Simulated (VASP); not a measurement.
TiO2: relaxation of cell and atoms with PBEsol

The system is TiO2.

```
Ti O
1.0
    -1.75312    1.87367    4.71011
     1.99449   -1.88337    4.80916
     1.77079    1.90104   -4.71394
Ti O
2 4
Cartesian
  0.0721 1.8743 2.4209
  -0.0047 -0.0013 -0.0577
  0.0472 1.9082 0.3938
  0.1900 0.0039 7.5955
  0.0524 -0.0265 2.0022
  0.0564 1.8709 4.3437
```

| Quantity | Value |
| --- | --- |
| Program | VASP 6.6.1 |
| Task | relaxation of cell and atoms |
| Functional | PBEsol |
| Potentials or basis | VASP PAW PBE potentials, release 64 (Ti_sv, O) |
| Cutoff | 600 eV |
| k mesh | 6 × 6 × 6 |
| Occupations | fermi-dirac, width 0.05 eV |
| Spin | no spin polarisation |
| Dipole correction | no |
| Further INCAR settings | ALGO = Normal; EDIFF = 1e-06; IBRION = 2; EDIFFG = -0.01; NSW = 100; ISIF = 3 |

```yaml
Relaxed_volume: 11.34 Å³/atom
Relaxed_cell: a = 5.472 Å, b = 5.476 Å, c = 5.473 Å, α = 139.69°, β = 139.67°, γ = 58.33°
Space_group_after_relaxing_to_0.1_Å: I4_1/amd (No. 141)
Energy_gained_by_relaxing: 32.5 meV/atom
Ionic_steps: 26
Pressure_after_relaxing: -0.1 GPa
Largest_force_after_relaxing: 0.008 eV/Å
Band_gap_on_the_k_mesh: 2.13 eV (least direct gap 2.43 eV)
```

Forces on the atoms (eV/Å):
```
Ti  -0.007 -0.001  0.003
Ti  -0.001  0.000 -0.004
O    0.008  0.000  0.000
O    0.001 -0.001  0.006
O   -0.005  0.000  0.000
O    0.004  0.002 -0.005
```

The path:
| step | energy change (eV) | largest force (eV/Å) | pressure (GPa) | volume (Å³) |
| --- | --- | --- | --- | --- |
| 1 | 0.0000 | 1.8916 | 3.32 | 67.60 |
| 2 | 0.0245 | 1.6459 | -5.08 | 69.85 |
| 3 | -0.1396 | 0.4762 | -1.68 | 68.65 |
| 4 | -0.1831 | 0.2321 | 0.56 | 67.86 |
| 5 | -0.1854 | 0.2160 | 1.28 | 67.65 |
| 6 | -0.1910 | 0.1914 | -0.84 | 68.29 |
| 7 | -0.1917 | 0.1447 | -0.33 | 68.13 |
| 8 | -0.1932 | 0.0714 | -0.09 | 68.06 |
| 9 | -0.1933 | 0.0654 | -0.10 | 68.07 |
| 10 | -0.1938 | 0.0580 | 0.12 | 67.99 |
| 11 | -0.1939 | 0.0576 | 0.31 | 67.93 |
| 12 | -0.1942 | 0.0396 | 0.17 | 67.99 |
| 13 | -0.1943 | 0.0374 | -0.09 | 68.06 |
| 14 | -0.1943 | 0.0327 | -0.09 | 68.04 |
| 15 | -0.1944 | 0.0290 | -0.04 | 68.03 |
| 16 | -0.1945 | 0.0488 | 0.05 | 68.00 |
| 17 | -0.1946 | 0.0291 | 0.07 | 68.00 |
| 18 | -0.1947 | 0.0194 | 0.07 | 67.99 |
| 19 | -0.1947 | 0.0136 | 0.03 | 68.02 |
| 20 | -0.1947 | 0.0160 | -0.22 | 68.09 |
| 21 | -0.1947 | 0.0146 | -0.18 | 68.06 |
| 22 | -0.1947 | 0.0136 | -0.09 | 68.03 |
| 23 | -0.1947 | 0.0143 | -0.08 | 68.04 |
| 24 | -0.1947 | 0.0146 | -0.09 | 68.05 |
| 25 | -0.1947 | 0.0147 | -0.12 | 68.05 |
| 26 | -0.1947 | 0.0075 | -0.07 | 68.03 |

Final structure:
```xyz
6
Lattice="-1.8833 1.8857 4.7786 1.8893 -1.8869 4.7811 1.8834 1.8870 -4.7793" Properties=species:S:1:pos:R:3 pbc="T T T"
Ti   -0.0015    1.8842    2.3972
Ti    3.7649   -0.0029    0.0097
O    -0.0113    1.8834    0.4132
O     1.8832    1.8846    2.8036
O     1.8833    1.8845   -2.7874
O    -0.0048    1.8818    4.3818
```

Levels at points of the mesh, in eV from the valence-band top:
```tsv
k point	band 22	band 23	band 24	band 25	band 26	band 27
(0.00, 0.00, 0.00)	-0.73	-0.43	-0.43	2.13	2.87	4.06
(0.50, 0.00, 0.00)	-0.92	-0.80	-0.61	3.28	3.60	3.61
(0.00, 0.50, 0.00)	-0.92	-0.80	-0.61	3.28	3.60	3.61
(0.50, 0.50, 0.00)	-2.04	0.00	0.00	3.36	3.37	3.85
(0.00, 0.00, 0.50)	-2.04	0.00	0.00	3.36	3.37	3.85
(0.50, 0.00, 0.50)	-0.92	-0.80	-0.61	3.28	3.61	3.61
(0.00, 0.50, 0.50)	-0.92	-0.80	-0.61	3.28	3.60	3.61
(0.50, 0.50, 0.50)	-1.23	-0.07	-0.07	2.49	2.49	3.83
```

It took 59 min on 1 thread of AMD EPYC 9R45 96-Core Processor (Zen 5), on a shared host, peak memory 0.47 GiB.

Caveat: the PAW data sets were made with another functional, which shifts forces and pressure a little. A k mesh can miss the band edges.
